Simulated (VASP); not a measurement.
# ZrB2 (P6/mmm) in VASP: a series of runs

ZrB2 is run at these levels: PBE+D3(BJ); tasks: single point, relaxation of cell and atoms.

All numbers are computed with VASP 6.6.1; they aren't measurements. Logs are shortened: lines on timing, memory, paths and dates and some standing lists are left out, and cuts for length are marked.

## (1) The cell of the first run

Symmetry: P6/mmm, No. 191, hexagonal system. The conventional cell has a = 3.145 Å, b = 3.145 Å, c = 3.510 Å, α = 90.00°, β = 90.00°, γ = 120.00°. Zr (site symmetry 6/mmm) has 12 B at 2.53 Å and 6 Zr at 3.14 Å within 3.3 Å. Within 2.4 Å of B (site symmetry -6m2) lie 3 B at 1.82 Å.

## (2) Single point, PBE+D3(BJ)

Input file INCAR:

```
SYSTEM = ZrB2
ALGO = Normal ; EDIFF = 1E-7
ENCUT = 520 ; GGA = PE
ISIF = 2 ; ISMEAR = 0
IVDW = 12 ; LASPH = .TRUE.
LCHARG = .TRUE. ; LELF = .TRUE.
LREAL = .FALSE. ; LVHAR = .TRUE.
LWAVE = .FALSE. ; NBANDS = 16
NELM = 100 ; PREC = Accurate
SIGMA = 0.1
```

Input file KPOINTS:

```
k-points
0
G
  18 18 12
  0 0 0
```

Input file POSCAR:

```
ZrB2
1.0
    3.1447172425      0.0000000000      0.0000000000
   -1.5723586212      2.7234050197      0.0000000000
    0.0000000000      0.0000000000      3.5098691945
Zr B
1 2
Direct
    0.0000000000      0.0000000000      0.0000000000
    0.3333333333      0.6666666667      0.5000000000
    0.6666666667      0.3333333333      0.5000000000
```

Potentials or basis: VASP PAW PBE potentials, release 64 (Zr_sv, B).

Started as:

```console
$ cat potpaw_PBE.64/Zr_sv/POTCAR potpaw_PBE.64/B/POTCAR > POTCAR
$ mpirun -np 1 vasp_std > vasp.out
```

OUTCAR:

```text
SYSTEM = ZrB2
   EDIFF = 1E-7
   ENCUT = 520
   GGA = PE
   ISIF = 2
   ISMEAR = 0
   IVDW = 12
   LASPH = .TRUE.
   LREAL = .FALSE.
   NELM = 100
   PREC = Accurate
 IVDW          = 12

 ion  position               nearest neighbor table
   1  0.000  0.000  0.000-   2 2.53   3 2.53   2 2.53   3 2.53   2 2.53   2 2.53   3 2.53   3 2.53
                             3 2.53   3 2.53   2 2.53   2 2.53
   2  0.333  0.667  0.500-   3 1.82   3 1.82   3 1.82   1 2.53   1 2.53   1 2.53   1 2.53   1 2.53
                             1 2.53
   3  0.667  0.333  0.500-   2 1.82   2 1.82   2 1.82   1 2.53   1 2.53   1 2.53   1 2.53   1 2.53
                             1 2.53

  LATTYP: Found a hexagonal cell.
 ALAT       =     3.1447172425
 C/A-ratio  =     1.1161159888

  Lattice vectors:

 A1 = (   3.1447172425,   0.0000000000,   0.0000000000)
 A2 = (  -1.5723586212,   2.7234050197,   0.0000000000)
 A3 = (   0.0000000000,   0.0000000000,   3.5098691945)

Analysis of symmetry for initial positions (statically):
=====================================================================
 Subroutine PRICEL returns:
 Original cell was already a primitive cell.

 Routine SETGRP: Setting up the symmetry group for a
 hexagonal supercell.

 Subroutine GETGRP returns: Found 24 space group operations
 (whereof 24 operations were pure point group operations)
 out of a pool of 24 trial point group operations.

The static configuration has the point symmetry D_6h.

Analysis of symmetry for dynamics (positions and initial velocities):
=====================================================================
 Subroutine PRICEL returns:
 Original cell was already a primitive cell.

 Routine SETGRP: Setting up the symmetry group for a
 hexagonal supercell.

 Subroutine GETGRP returns: Found 24 space group operations
 (whereof 24 operations were pure point group operations)
 out of a pool of 24 trial point group operations.

The dynamic configuration has the point symmetry D_6h.

 Subroutine INISYM returns: Found 24 space group operations
 (whereof 24 operations are pure point group operations),
 and found     1 'primitive' translations

----------------------------------------------------------------------------------------

                                     Primitive cell

  volume of cell :      30.0597

  direct lattice vectors                    reciprocal lattice vectors
     3.144717243  0.000000000  0.000000000     0.317993614  0.183593698  0.000000000
    -1.572358621  2.723405020  0.000000000     0.000000000  0.367187397  0.000000000
     0.000000000  0.000000000  3.509869194     0.000000000  0.000000000  0.284910903

  length of vectors
     3.144717243  3.144717242  3.509869194     0.367187397  0.367187397  0.284910903

  position of ions in fractional coordinates (direct lattice)
     0.000000000  0.000000000  0.000000000
     0.333333333  0.666666667  0.500000000
     0.666666667  0.333333333  0.500000000

  ion indices of the primitive-cell ions
   primitive index   ion index
                 1           1
                 2           2
                 3           3

----------------------------------------------------------------------------------------

 KPOINTS: k-points

Automatic generation of k-mesh.
 Grid dimensions read from file:
 generate k-points for:   18   18   12

 Generating k-lattice:

  Cartesian coordinates                     Fractional coordinates (reciprocal lattice)
     0.017666312  0.010199650  0.000000000     0.055555556 -0.000000000  0.000000000
     0.000000000  0.020399300  0.000000000     0.000000000  0.055555556  0.000000000
     0.000000000  0.000000000  0.023742575     0.000000000  0.000000000  0.083333333

  Length of vectors
     0.020399300  0.020399300  0.023742575

  Shift w.r.t. Gamma in fractional coordinates (k-lattice)
     0.000000000  0.000000000  0.000000000

 Subroutine IBZKPT returns following result:
 ===========================================

 Found    259 irreducible k-points:

 Following reciprocal coordinates:
            Coordinates               Weight
  0.000000  0.000000  0.000000      1.000000
  0.055556 -0.000000  0.000000      6.000000
  0.111111 -0.000000  0.000000      6.000000
  0.166667  0.000000  0.000000      6.000000
  0.222222  0.000000  0.000000      6.000000
  0.277778  0.000000  0.000000      6.000000
[... 16 lines left out ...]
  0.333333  0.111111  0.000000     12.000000
  0.388889  0.111111  0.000000     12.000000
 [... further k-points ...]
   k-points           NKPTS =    259   k-points in BZ     NKDIM =    259   number of bands    NBANDS=     16
   number of dos      NEDOS =    301   number of ions     NIONS =      3
   total plane-waves  NPLWV =  16128
   dimension x,y,z NGX =    24 NGY =   24 NGZ =   28
   dimension x,y,z NGXF=    48 NGYF=   48 NGZF=   56
   ions per type =               1   2
   NGX,Y,Z   is equivalent  to a cutoff of  12.69, 12.69, 13.26 a.u.
   NGXF,Y,Z  is equivalent  to a cutoff of  25.38, 25.38, 26.52 a.u.
 SYSTEM =  ZrB2
   PREC   = accura    normal or accurate (medium, high low for compatibility)
   ISTART =      0    job   : 0-new  1-cont  2-samecut
   ICHARG =      2    charge: 1-file 2-atom 10-const
   ISPIN  =      1    spin polarized calculation?
   LNONCOLLINEAR =      F non collinear calculations
   LSORBIT =      F    spin-orbit coupling
   LASPH  =      T    aspherical Exc in radial PAW
   ENCUT  =  520.0 eV  38.22 Ry    6.18 a.u.   5.85  5.85  6.53*2*pi/ulx,y,z
   NELM   =    100;   NELMIN=  2; NELMDL= -5     # of ELM steps
   EDIFF  = 0.1E-06   stopping-criterion for ELM
   LREAL  =      F    real-space projection
   EDIFFG = 0.1E-05   stopping-criterion for IOM
   NSW    =      0    number of steps for IOM
   IBRION =     -1    ionic relax: 0-MD 1-quasi-New 2-CG
   NFREE  =      0    steps in history (QN), initial steepest desc. (CG)
   ISIF   =      2    stress and relaxation
   ISYM   =      2    0-nonsym 1-usesym 2-fastsym
   POTIM  = 0.5000    time-step for ionic-motion
   TEBEG  =    0.0;   TEEND  =   0.0 temperature during run
   PSTRESS=    0.0 pullay stress
   NELECT =      18.0000    total number of electrons
   NUPDOWN=      -1.0000    fix difference up-down
   EMIN   =  10.00;   EMAX   =-10.00  energy-range for DOS
   EFERMI =   0.00;   METHOD = LEGACY
   ISMEAR =     0;   SIGMA  =   0.10  broadening in eV -4-tet -1-fermi 0-gaus
   EFERMI_NEDOS =   21; number of points for ismear=-14 and -15
   IALGO  =     38    algorithm
   IMIX   =      4    mixing-type and parameters
     AMIX     =   0.40;   BMIX     =  1.00
     AMIX_MAG =   1.60;   BMIX_MAG =  1.00
  volume/ion in A,a.u.               =      10.02        67.62
  Fermi-wavevector in a.u.,A,eV,Ry     =   1.379868  2.607572 25.905963  1.904035
  Thomas-Fermi vector in A             =   2.504797
   LORBIT       =      0    0 simple, 1 ext, 2 COOP (PROOUT), +10 PAW based schemes
   GGA     = PE    functional components
   LHFCALC =     F    Hartree Fock is set to
   AEXX    =    0.0000 exact exchange contribution
   IVDW    =    12    specifies the selected vdW correction
   LEPSILON=     F    determine dielectric tensor
   LRPA    =     F    only Hartree local field effects (RPA)
 non-spin polarized calculation
 Gauss-broadening in eV      SIGMA  =   0.10
  energy-cutoff  :      520.00
  volume of cell :       30.06
 maximum number of plane-waves:       825
 NGX is ok and might be reduce to    24

 number of electron      18.0000000 magnetization

 Free energy of the ion-electron system (eV)
  ---------------------------------------------------
  ext. energy  EPLUGINS =         0.00000000
  ---------------------------------------------------
  free energy    TOTEN  =       -24.96242412 eV

  energy without entropy =      -24.96133240  energy(sigma->0) =      -24.96187826

 E-fermi :  10.8328     XC(G=0): -12.5495

 val. band max:       10.7572436496   @ k =   0.1111  -0.0000   0.4167
 cond. band min:      10.8437016322   @ k =   0.2222   0.2222   0.0833
 fundamental gap:      0.0864579826
 Fermi energy:        10.8327699686

 k-point     1 :       0.0000    0.0000    0.0000
  band No.  band energies     occupation
      1     -37.7807      2.00000
      2     -15.9828      2.00000
      3     -15.3907      2.00000
      4     -15.3907      2.00000
      5      -2.0603      2.00000
      6       8.1117      2.00000
[... 8 lines left out ...]
     15      16.0213      0.00000
     16      16.0213      0.00000

 k-point     2 :       0.0556   -0.0000    0.0000
  band No.  band energies     occupation
      1     -37.7768      2.00000
      2     -15.9772      2.00000
      3     -15.4238      2.00000
      4     -15.3978      2.00000
      5      -1.9967      2.00000
      6       7.9227      2.00000
[... 8 lines left out ...]
     15      16.3625      0.00000
     16      16.5164      0.00000

 k-point     3 :       0.1111   -0.0000    0.0000
  band No.  band energies     occupation
      1     -37.7658      2.00000
      2     -15.9609      2.00000
      3     -15.5183      2.00000
      4     -15.4183      2.00000
      5      -1.8094      2.00000
      6       7.4216      2.00000
[... 8 lines left out ...]
     15      16.8328      0.00000
     16      17.4405      0.00000

 k-point     4 :       0.1667    0.0000    0.0000
  band No.  band energies     occupation
      1     -37.7488      2.00000
      2     -15.9359      2.00000
      3     -15.6600      2.00000
      4     -15.4494      2.00000
      5      -1.5084      2.00000
      6       6.7355      2.00000
[... 8 lines left out ...]
     15      17.6851      0.00000
     16      17.8803      0.00000
[... 324 lines left out ...]
 k-point    22 :       0.2778    0.1111    0.0000
  band No.  band energies     occupation
      1     -37.6788      2.00000
      2     -16.1599      2.00000
      3     -15.8322      2.00000
      4     -15.6272      2.00000
      5       0.1019      2.00000
      6       4.4100      2.00000
[... 8 lines left out ...]
     15      18.8793      0.00000
     16      20.6775      0.00000

 k-point    23 :       0.3333    0.1111    0.0000
  band No.  band energies     occupation
      1     -37.6626      2.00000
      2     -16.2703      2.00000
      3     -15.8080      2.00000
      4     -15.6666      2.00000
      5       0.7205      2.00000
      6       3.6533      2.00000
[... 8 lines left out ...]
     15      19.7889      0.00000
     16      20.3860      0.00000

 k-point    24 :       0.3889    0.1111    0.0000
  band No.  band energies     occupation
      1     -37.6519      2.00000
      2     -16.3414      2.00000
      3     -15.7921      2.00000
      4     -15.6921      2.00000
      5       1.3831      2.00000
      6       2.9042      2.00000
[... 8 lines left out ...]
     15      19.7554      0.00000
     16      20.5294      0.00000

 [... further k-points ...]

------------------------ aborting loop because EDIFF is reached ----------------------------------------

 Edisp (eV)   -1.19722

 E8    (eV) :    -0.5286

  FORCE on cell =-STRESS in cart. coord.  units (eV):
  Direction    XX          YY          ZZ          XY          YZ          ZX
  --------------------------------------------------------------------------------------
  -------------------------------------------------------------------------------------
  Total       0.02093     0.02093     0.03236     0.00000    -0.00000     0.00000
  in kB       1.11547     1.11547     1.72480     0.00000    -0.00000     0.00000
  external pressure =        1.32 kB  Pullay stress =        0.00 kB

 VOLUME and BASIS-vectors are now :
 -----------------------------------------------------------------------------
  energy-cutoff  :      520.00
  volume of cell :       30.06
      direct lattice vectors                 reciprocal lattice vectors
     3.144717243  0.000000000  0.000000000     0.317993614  0.183593698  0.000000000
    -1.572358621  2.723405020  0.000000000     0.000000000  0.367187397  0.000000000
     0.000000000  0.000000000  3.509869194     0.000000000  0.000000000  0.284910903

 POSITION                                       TOTAL-FORCE (eV/Angst)
 -----------------------------------------------------------------------------------
      0.00000      0.00000      0.00000         0.000000      0.000000      0.000000
     -0.00000      1.81560      1.75493        -0.000000      0.000000      0.000000
      1.57236      0.90780      1.75493         0.000000      0.000000      0.000000
 -----------------------------------------------------------------------------------
    total drift:                               -0.000000      0.000000      0.000000

  FREE ENERGIE OF THE ION-ELECTRON SYSTEM (eV)
  ---------------------------------------------------
  free  energy   TOTEN  =       -26.1596459891 eV

  energy  without entropy=      -26.1585542692  energy(sigma->0) =      -26.15910013
```

Run time: 2.8 min. Hardware: 1 thread of Oxide Virtual Turin-like, shared host; peak memory 0.21 GiB.

Results:

- Free energy: -26.1596 eV
- Pressure: 0.1 GPa
- Band gap on the k mesh: zero (bands 9 and 10 overlap by 1.32 eV)
- Dispersion energy per atom: -0.399 eV

Levels at points of the mesh, in eV from the Fermi level:
```
           k point  band 7  band 8  band 9  band 10  band 11  band 12
(0.00, 0.00, 0.00)   -2.72   -2.69   -2.40     3.45     3.45     4.22
(0.50, 0.00, 0.00)   -4.04   -3.14   -2.80     2.21     2.31     5.03
(0.00, 0.00, 0.50)   -1.03   -1.03    0.30     0.30     0.75     0.75
(0.50, 0.00, 0.50)   -4.74   -4.26   -2.01     3.79     4.15     5.41
```

## (3) Relaxation of cell and atoms, PBE+D3(BJ)

This run uses another cell than the first one, of 10.28 Å³/atom.

Input file INCAR:

```
SYSTEM = ZrB2
PREC = Accurate
ENCUT = 600
EDIFF = 1E-6
ISMEAR = 0
SIGMA = 0.1
LREAL = .FALSE.
LASPH = .TRUE.
NELM = 80
ALGO = Fast
ISIF = 3
LWAVE = .FALSE.
LCHARG = .FALSE.
GGA = PE
IVDW = 12
IBRION = 2
NSW = 70
EDIFFG = -0.005
```

Input file KPOINTS:

```
Automatic mesh
0
G
  18 18 12
  0 0 0
```

Input file POSCAR:

```
ZrB2
1.0
    3.1713308744      0.0000000000      0.0000000000
   -1.5856654372      2.7464531010      0.0000000000
    0.0000000000      0.0000000000      3.5419829898
Zr B
1 2
Direct
    0.0000000000      0.0000000000      0.0000000000
    0.3333333333      0.6666666667      0.5000000000
    0.6666666667      0.3333333333      0.5000000000
```

Potentials or basis: VASP PAW PBE potentials, release 64 (Zr_sv, B).

Started as:

```console
$ cat potpaw_PBE.64/Zr_sv/POTCAR potpaw_PBE.64/B/POTCAR > POTCAR
$ mpirun -np 1 vasp_std > vasp.out
```

OUTCAR:

```text
SYSTEM = ZrB2
   PREC = Accurate
   ENCUT = 600
   EDIFF = 1E-6
   ISMEAR = 0
   LREAL = .FALSE.
   LASPH = .TRUE.
   NELM = 80
   ISIF = 3
   GGA = PE
   IVDW = 12
   IBRION = 2
   NSW = 70
   EDIFFG = -0.005
 IVDW          = 12

 ion  position               nearest neighbor table
   1  0.000  0.000  0.000-   2 2.55   3 2.55   2 2.55   3 2.55   2 2.55   2 2.55   3 2.55   3 2.55
                             3 2.55   3 2.55   2 2.55   2 2.55
   2  0.333  0.667  0.500-   3 1.83   3 1.83   3 1.83   1 2.55   1 2.55   1 2.55   1 2.55   1 2.55
                             1 2.55
   3  0.667  0.333  0.500-   2 1.83   2 1.83   2 1.83   1 2.55   1 2.55   1 2.55   1 2.55   1 2.55
                             1 2.55

  LATTYP: Found a hexagonal cell.
 ALAT       =     3.1713308744
 C/A-ratio  =     1.1168758890

  Lattice vectors:

 A1 = (   3.1713308744,   0.0000000000,   0.0000000000)
 A2 = (  -1.5856654372,   2.7464531010,   0.0000000000)
 A3 = (   0.0000000000,   0.0000000000,   3.5419829898)

[... 472 lines left out ...]
  free energy    TOTEN  =       -24.96522368 eV

  energy without entropy =      -24.96413128  energy(sigma->0) =      -24.96467748

 E-fermi :  10.8283     XC(G=0): -12.5478

 val. band max:       10.7530065666   @ k =   0.1111  -0.0000   0.4167
 cond. band min:      10.8394516416   @ k =   0.2222   0.2222   0.0833
 fundamental gap:      0.0864450750
 Fermi energy:        10.8282560971

 k-point     1 :       0.0000    0.0000    0.0000
  band No.  band energies     occupation
      1     -37.7871      2.00000
      2     -15.9893      2.00000
      3     -15.3976      2.00000
      4     -15.3976      2.00000
      5      -2.0628      2.00000
      6       8.1090      2.00000
      7       8.1090      2.00000
      8       8.1364      2.00000
      9       8.4231      2.00000
     10      14.2776      0.00000
     11      14.2776      0.00000
     12      15.0502      0.00000
     13      15.0502      0.00000
[... 354 lines left out ...]
  band No.  band energies     occupation
      1     -37.6585      2.00000
      2     -16.3473      2.00000
      3     -15.7988      2.00000
      4     -15.6987      2.00000
      5       1.3801      2.00000
      6       2.9009      2.00000
      7       6.4512      2.00000
      8       6.9769      2.00000
      9       9.3265      2.00000
     10      11.1726      0.00000
     11      14.1934      0.00000
     12      15.4190      0.00000
     13      15.9821      0.00000

 [... further k-points ...]

------------------------ aborting loop because EDIFF is reached ----------------------------------------

 Edisp (eV)   -1.19679

 E8    (eV) :    -0.5284
[... 26 lines left out ...]
  FREE ENERGIE OF THE ION-ELECTRON SYSTEM (eV)
  ---------------------------------------------------
  free  energy   TOTEN  =       -26.1620115400 eV

  energy  without entropy=      -26.1609191428  energy(sigma->0) =      -26.16146534

 reached required accuracy - stopping structural energy minimisation
```

OSZICAR:

```text
N       E                     dE             d eps       ncg     rms          rms(c)
DAV:   1     0.124288671117E+03    0.12429E+03   -0.10765E+04  6734   0.154E+03
DAV:   2    -0.212011919849E+02   -0.14549E+03   -0.14055E+03  7836   0.357E+02
DAV:   3    -0.274802652384E+02   -0.62791E+01   -0.62185E+01 10765   0.653E+01
[... 80 lines left out ...]
DAV:   1    -0.249652441596E+02    0.47751E-03   -0.90265E-04  7574   0.334E-01    0.582E-02
RMM:   2    -0.249652254358E+02    0.18724E-04   -0.47951E-05  7001   0.756E-02    0.178E-02
RMM:   3    -0.249652223122E+02    0.31236E-05   -0.19761E-05  7620   0.379E-02    0.824E-03
RMM:   4    -0.249652234851E+02   -0.11729E-05   -0.69085E-06  6198   0.175E-02    0.236E-03
RMM:   5    -0.249652236754E+02   -0.19029E-06   -0.19413E-06  5176   0.102E-02
   8 F= -.26162012E+02 E0= -.26161465E+02  d E =-.175860E-05
```

CONTCAR:

```text
ZrB2
   1.00000000000000
     3.1449709641136105   -0.0000000000000000   -0.0000000000000000
    -1.5724854820568053    2.7236247490514147    0.0000000000000000
     0.0000000000000000    0.0000000000000000    3.5105603371476839
  Zr              B
     1     2
Direct
     1.0000000000000000    1.0000000000000000    0.0000000000000000
     0.3333333332999970    0.6666666667000030    0.5000000000000000
     0.6666666667000030    0.3333333332999970    0.5000000000000000

  0.00000000E+00  0.00000000E+00  0.00000000E+00
  0.00000000E+00  0.00000000E+00  0.00000000E+00
  0.00000000E+00  0.00000000E+00  0.00000000E+00
```

Run time: 17 min. Hardware: 1 thread of Oxide Virtual Turin-like, shared host; peak memory 0.25 GiB.

Results:

| Item | Value |
| --- | --- |
| Free energy | -26.1620 eV |
| Relaxed volume | 10.02 Å³/atom |
| Relaxed cell | a = 3.145 Å, b = 3.145 Å, c = 3.511 Å, α = 90.00°, β = 90.00°, γ = 120.00° |
| Space group after relaxing (to 0.1 Å) | P6/mmm (No. 191) |
| Energy gained by relaxing | 5.0 meV/atom |
| Ionic steps | 8 |
| Pressure after relaxing | 0.0 GPa |
| Band gap on the k mesh | zero (bands 9 and 10 overlap by 1.32 eV) |
| Dispersion energy per atom | -0.399 eV |

Step by step:
```
step  energy change (eV)  largest force (eV/Å)  pressure (GPa)  volume (Å³)
   1              0.0000                0.0000           -6.07        30.85
   2              0.0089                0.0000            8.40        29.14
   3             -0.0150                0.0000           -0.04        30.08
   4             -0.0150                0.0000            0.08        30.07
   5             -0.0150                0.0000           -0.10        30.09
   6             -0.0150                0.0000           -0.06        30.08
   7             -0.0150                0.0000           -0.07        30.08
   8             -0.0150                0.0000            0.04        30.07
```

Final structure:
```xyz
3
Lattice="3.1450 0.0000 0.0000 -1.5725 2.7236 0.0000 0.0000 0.0000 3.5106" Properties=species:S:1:pos:R:3 pbc="T T T"
Zr    1.5725    2.7236    0.0000
B     0.0000    1.8157    1.7553
B     1.5725    0.9079    1.7553
```

The gap in the log of VASP goes by the Fermi energy; the results here count the filled bands.